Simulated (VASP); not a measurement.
# KZnF3 (P1) in VASP: relaxation of the atoms with PBE

Aim: the relaxation of the atoms of KZnF3 with PBE.

Program: VASP 6.6.1. These are calculated values, not measurements. Logs are shortened: lines on timing, memory, paths and dates and some standing lists are left out, and cuts for length are marked.

### 1 The cell of the first run

The typed cell holds 5 atoms: a = 4.050 Å, b = 4.050 Å, c = 4.050 Å, α = 90.00°, β = 90.00°, γ = 90.00°.

### 2 Relaxation of the atoms, PBE

The input, INCAR:

```
  ALGO = Normal
  EDIFF = 1E-6
  EDIFFG = -0.05
  ENCUT = 520
  GGA = PE
  IBRION = 2
  ISIF = 2
  ISMEAR = 0
  LASPH = T
  LCHARG = F
  LREAL = F
  LWAVE = F
  NELM = 80
  NSW = 50
  PREC = Accurate
  SIGMA = 0.01
```

The input, KPOINTS:

```
k-points
0
Gamma
  4 4 4
```

The input, POSCAR:

```
KZnF3
1.0
    4.0500000000      0.0000000000      0.0000000000
    0.0000000000      4.0500000000      0.0000000000
    0.0000000000      0.0000000000      4.0500000000
K Zn F
1 1 3
Direct
    0.0015796138     -0.0188700427     -0.0073391109
    0.5008188935      0.4847469769      0.4923287826
    0.4890253358      0.5061593809     -0.0097147790
    0.0014659699      0.4906560107      0.5060909495
    0.4896369838     -0.0125311340      0.4957713619
```

Potentials or basis: VASP PAW PBE potentials, release 64 (K_sv, Zn, F).

Launch:

```console
cat potpaw_PBE.64/K_sv/POTCAR potpaw_PBE.64/Zn/POTCAR potpaw_PBE.64/F/POTCAR > POTCAR
mpirun -np 1 vasp_std > vasp.out
```

OUTCAR:

```text
EDIFF = 1E-6
   EDIFFG = -0.05
   ENCUT = 520
   GGA = PE
   IBRION = 2
   ISIF = 2
   ISMEAR = 0
   LASPH = T
   LREAL = F
   NELM = 80
   NSW = 50
   PREC = Accurate

 ion  position               nearest neighbor table
   1  0.002  0.981  0.993-   3 2.76   4 2.80   5 2.82   3 2.83   5 2.84   4 2.85
   2  0.501  0.485  0.492-   5 2.01   3 2.02   4 2.02   4 2.03   3 2.04   5 2.04
   3  0.489  0.506  0.990-   2 2.02   2 2.04   1 2.76   1 2.83
   4  0.001  0.491  0.506-   2 2.02   2 2.03   1 2.80   1 2.85
   5  0.490  0.987  0.496-   2 2.01   2 2.04   1 2.82   1 2.84

  LATTYP: Found a simple cubic cell.
 ALAT       =     4.0500000000

  Lattice vectors:

 A1 = (   4.0500000000,   0.0000000000,   0.0000000000)
 A2 = (   0.0000000000,   4.0500000000,   0.0000000000)
 A3 = (   0.0000000000,   0.0000000000,   4.0500000000)

Analysis of symmetry for initial positions (statically):
=====================================================================
 Subroutine PRICEL returns:
 Original cell was already a primitive cell.

 Routine SETGRP: Setting up the symmetry group for a
 simple cubic supercell.

 Subroutine GETGRP returns: Found  1 space group operations
 (whereof  1 operations were pure point group operations)
 out of a pool of 48 trial point group operations.

The static configuration has the point symmetry C_1 .

Analysis of symmetry for dynamics (positions and initial velocities):
=====================================================================
 Subroutine PRICEL returns:
 Original cell was already a primitive cell.

 Routine SETGRP: Setting up the symmetry group for a
 simple cubic supercell.

 Subroutine GETGRP returns: Found  1 space group operations
 (whereof  1 operations were pure point group operations)
 out of a pool of 48 trial point group operations.

The dynamic configuration has the point symmetry C_1 .

 Subroutine INISYM returns: Found  1 space group operations
 (whereof  1 operations are pure point group operations),
 and found     1 'primitive' translations

----------------------------------------------------------------------------------------

                                     Primitive cell

  volume of cell :      66.4301

  direct lattice vectors                    reciprocal lattice vectors
     4.050000000  0.000000000  0.000000000     0.246913580  0.000000000  0.000000000
     0.000000000  4.050000000  0.000000000     0.000000000  0.246913580  0.000000000
     0.000000000  0.000000000  4.050000000     0.000000000  0.000000000  0.246913580

  length of vectors
     4.050000000  4.050000000  4.050000000     0.246913580  0.246913580  0.246913580

  position of ions in fractional coordinates (direct lattice)
     0.001579614  0.981129957  0.992660889
     0.500818893  0.484746977  0.492328783
     0.489025336  0.506159381  0.990285221
     0.001465970  0.490656011  0.506090949
     0.489636984  0.987468866  0.495771362

  ion indices of the primitive-cell ions
   primitive index   ion index
                 1           1
                 2           2
                 3           3
                 4           4
                 5           5

----------------------------------------------------------------------------------------

 KPOINTS: k-points

Automatic generation of k-mesh.
 Grid dimensions read from file:
 generate k-points for:    4    4    4

 Generating k-lattice:

  Cartesian coordinates                     Fractional coordinates (reciprocal lattice)
     0.061728395  0.000000000  0.000000000     0.250000000  0.000000000  0.000000000
     0.000000000  0.061728395  0.000000000     0.000000000  0.250000000  0.000000000
     0.000000000  0.000000000  0.061728395     0.000000000  0.000000000  0.250000000

  Length of vectors
     0.061728395  0.061728395  0.061728395

  Shift w.r.t. Gamma in fractional coordinates (k-lattice)
     0.000000000  0.000000000  0.000000000

 Subroutine IBZKPT returns following result:
 ===========================================

 Found     36 irreducible k-points:

 Following reciprocal coordinates:
            Coordinates               Weight
  0.000000  0.000000  0.000000      1.000000
  0.250000  0.000000  0.000000      2.000000
  0.000000  0.250000  0.000000      2.000000
  0.000000  0.000000  0.250000      2.000000
  0.500000  0.000000  0.000000      1.000000
  0.000000  0.500000  0.000000      1.000000
[... 16 lines left out ...]
  0.250000  0.250000  0.250000      2.000000
 -0.250000  0.250000  0.250000      2.000000
 [... further k-points ...]
   k-points           NKPTS =     36   k-points in BZ     NKDIM =     36   number of bands    NBANDS=     25
   number of dos      NEDOS =    301   number of ions     NIONS =      5
   total plane-waves  NPLWV =  27000
   dimension x,y,z NGX =    30 NGY =   30 NGZ =   30
   dimension x,y,z NGXF=    60 NGYF=   60 NGZF=   60
   ions per type =               1   1   3
   NGX,Y,Z   is equivalent  to a cutoff of  12.31, 12.31, 12.31 a.u.
   NGXF,Y,Z  is equivalent  to a cutoff of  24.63, 24.63, 24.63 a.u.
 SYSTEM =  unknown system
   PREC   = accura    normal or accurate (medium, high low for compatibility)
   ISTART =      0    job   : 0-new  1-cont  2-samecut
   ICHARG =      2    charge: 1-file 2-atom 10-const
   ISPIN  =      1    spin polarized calculation?
   LNONCOLLINEAR =      F non collinear calculations
   LSORBIT =      F    spin-orbit coupling
   LASPH  =      T    aspherical Exc in radial PAW
   ENCUT  =  520.0 eV  38.22 Ry    6.18 a.u.   7.53  7.53  7.53*2*pi/ulx,y,z
   NELM   =     80;   NELMIN=  2; NELMDL= -5     # of ELM steps
   EDIFF  = 0.1E-05   stopping-criterion for ELM
   LREAL  =      F    real-space projection
   EDIFFG = -.5E-01   stopping-criterion for IOM
   NSW    =     50    number of steps for IOM
   IBRION =      2    ionic relax: 0-MD 1-quasi-New 2-CG
   NFREE  =      1    steps in history (QN), initial steepest desc. (CG)
   ISIF   =      2    stress and relaxation
   ISYM   =      2    0-nonsym 1-usesym 2-fastsym
   POTIM  = 0.5000    time-step for ionic-motion
   TEBEG  =    0.0;   TEEND  =   0.0 temperature during run
   PSTRESS=    0.0 pullay stress
   NELECT =      42.0000    total number of electrons
   NUPDOWN=      -1.0000    fix difference up-down
   EMIN   =  10.00;   EMAX   =-10.00  energy-range for DOS
   EFERMI =   0.00;   METHOD = LEGACY
   ISMEAR =     0;   SIGMA  =   0.01  broadening in eV -4-tet -1-fermi 0-gaus
   EFERMI_NEDOS =   21; number of points for ismear=-14 and -15
   IALGO  =     38    algorithm
   IMIX   =      4    mixing-type and parameters
     AMIX     =   0.40;   BMIX     =  1.00
     AMIX_MAG =   1.60;   BMIX_MAG =  1.00
  volume/ion in A,a.u.               =      13.29        89.66
  Fermi-wavevector in a.u.,A,eV,Ry     =   1.405086  2.655228 26.861528  1.974267
  Thomas-Fermi vector in A             =   2.527583
   LORBIT       =      0    0 simple, 1 ext, 2 COOP (PROOUT), +10 PAW based schemes
   GGA     = PE    functional components
   LHFCALC =     F    Hartree Fock is set to
   AEXX    =    0.0000 exact exchange contribution
   IVDW    =     0    specifies the selected vdW correction
   LEPSILON=     F    determine dielectric tensor
   LRPA    =     F    only Hartree local field effects (RPA)
 conjugate gradient relaxation of ions
 non-spin polarized calculation
 Gauss-broadening in eV      SIGMA  =   0.01
  energy-cutoff  :      520.00
  volume of cell :       66.43
 maximum number of plane-waves:      1803
   NGX = 15   NGY = 15   NGZ = 15

--------------------------------------- Ionic step        1  -------------------------------------------

 number of electron      42.0000027 magnetization

 Free energy of the ion-electron system (eV)
  ---------------------------------------------------
  ext. energy  EPLUGINS =         0.00000000
  ---------------------------------------------------
  free energy    TOTEN  =       -20.24705620 eV

  energy without entropy =      -20.24705620  energy(sigma->0) =      -20.24705620

------------------------ aborting loop because EDIFF is reached ----------------------------------------

  FORCE on cell =-STRESS in cart. coord.  units (eV):
  Direction    XX          YY          ZZ          XY          YZ          ZX
  --------------------------------------------------------------------------------------
  -------------------------------------------------------------------------------------
  Total        2.0577519      2.0675505      2.0245530     -0.0213689      0.0173983      0.0020559
  in kB       49.6293433     49.8656688     48.8286436     -0.5153799      0.4196168      0.0495852
  external PRESSURE =      49.4412186 kB  Pullay stress =       0.0000000 kB
[... 141 lines left out ...]
  energy  without entropy=      -20.2594764339  energy(sigma->0) =      -20.25947643

--------------------------------------- Ionic step        5  -------------------------------------------

 number of electron      41.9999997 magnetization

 Free energy of the ion-electron system (eV)
  ---------------------------------------------------
  ext. energy  EPLUGINS =         0.00000000
  ---------------------------------------------------
  free energy    TOTEN  =       -20.26375207 eV

  energy without entropy =      -20.26375207  energy(sigma->0) =      -20.26375207

 E-fermi :  -0.6125     XC(G=0):  -9.8789

 val. band max:       -0.7572635704   @ k =   0.5000   0.5000   0.5000
 cond. band min:       3.0359106163   @ k =   0.0000   0.0000   0.0000
 fundamental gap:      3.7931741867
 Fermi energy:        -0.6125280550

 k-point     1 :       0.0000    0.0000    0.0000
  band No.  band energies     occupation
      1     -27.8526      2.00000
      2     -22.3685      2.00000
      3     -21.7416      2.00000
      4     -21.7413      2.00000
      5     -11.3389      2.00000
      6     -11.3388      2.00000
[... 661 lines left out ...]
     24       9.0382      0.00000
     25       9.7331      0.00000

 [... further k-points ...]
[... 5 lines left out ...]
  --------------------------------------------------------------------------------------
  -------------------------------------------------------------------------------------
  Total        2.0471051      2.0466159      2.0458703     -0.0018009      0.0020668      0.0010128
  in kB       49.3725620     49.3607629     49.3427803     -0.0434338      0.0498466      0.0244259
  external PRESSURE =      49.3587017 kB  Pullay stress =       0.0000000 kB
[... 20 lines left out ...]
  FREE ENERGIE OF THE ION-ELECTRON SYSTEM (eV)
  ---------------------------------------------------
  free  energy   TOTEN  =       -20.2637520686 eV

  energy  without entropy=      -20.2637520686  energy(sigma->0) =      -20.26375207

 reached required accuracy - stopping structural energy minimisation
```

Run time: 3.4 min. Hardware: 1 thread of Intel Xeon Platinum 8259CL at 2.50GHz (Skylake/Cascade Lake), shared host; peak memory 0.2 GiB.

What came out:

| Item | Value |
| --- | --- |
| Free energy | -20.2638 eV |
| Energy gained by relaxing | 3.3 meV/atom |
| Ionic steps | 5 |
| Pressure after relaxing | 4.9 GPa |
| Largest force after relaxing | 0.041 eV/Å |
| Band gap on the k mesh | 3.79 eV (least direct gap 5.65 eV) |

Forces on the atoms (eV/Å):
```
K   -0.023  0.030  0.016
Zn   0.023 -0.015 -0.013
F   -0.002 -0.026 -0.007
F    0.004  0.021 -0.014
F   -0.002 -0.011  0.018
```

The path:
| step | energy change (eV) | largest force (eV/Å) | pressure (GPa) |
| --- | --- | --- | --- |
| 1 | 0.0000 | 0.3048 | 4.94 |
| 2 | -0.0068 | 0.1627 | 4.92 |
| 3 | -0.0085 | 0.2128 | 4.95 |
| 4 | -0.0124 | 0.1453 | 4.94 |
| 5 | -0.0167 | 0.0411 | 4.94 |

Final structure:
```
CELL_PARAMETERS angstrom
4.05000 0.00000 0.00000
0.00000 4.05000 0.00000
0.00000 0.00000 4.05000
ATOMIC_POSITIONS crystal
K 0.99852 0.98714 0.99401
Zn 0.49540 0.49096 0.49626
F 0.49642 0.49430 0.99608
F 0.99570 0.48675 0.49798
F 0.49648 0.99101 0.49281
```

Levels at points of the mesh, in eV from the valence-band top:
```
           k point  band 17  band 18  band 19  band 20  band 21  band 22  band 23  band 24  band 25
(0.00, 0.00, 0.00)    -2.06    -2.06    -1.85    -1.85    -1.85     3.79     8.70     8.70     9.41
(0.50, 0.00, 0.00)    -2.03    -2.03    -1.70    -1.70    -1.58     6.56     8.30     9.65    11.07
(0.00, 0.50, 0.00)    -2.03    -2.03    -1.70    -1.70    -1.58     6.56     8.30     9.65    11.08
(0.00, 0.00, 0.50)    -2.03    -2.03    -1.70    -1.70    -1.58     6.56     8.30     9.65    11.08
(0.50, 0.50, 0.00)    -2.05    -1.79    -1.79    -1.51     0.00     8.04    10.09    10.15    10.18
(0.00, 0.50, 0.50)    -2.05    -1.79    -1.79    -1.51     0.00     8.04    10.10    10.15    10.18
(0.50, 0.00, 0.50)    -2.05    -1.79    -1.79    -1.51     0.00     8.04    10.12    10.15    10.16
(0.50, 0.50, 0.50)    -1.49    -1.49    -1.49     0.00     0.00     8.43     8.43     8.43    10.23
```

Caveat: the relaxation stopped at a loose force limit of 0.05 eV/Å, so its end isn't a converged minimum. A k mesh can miss the band edges.
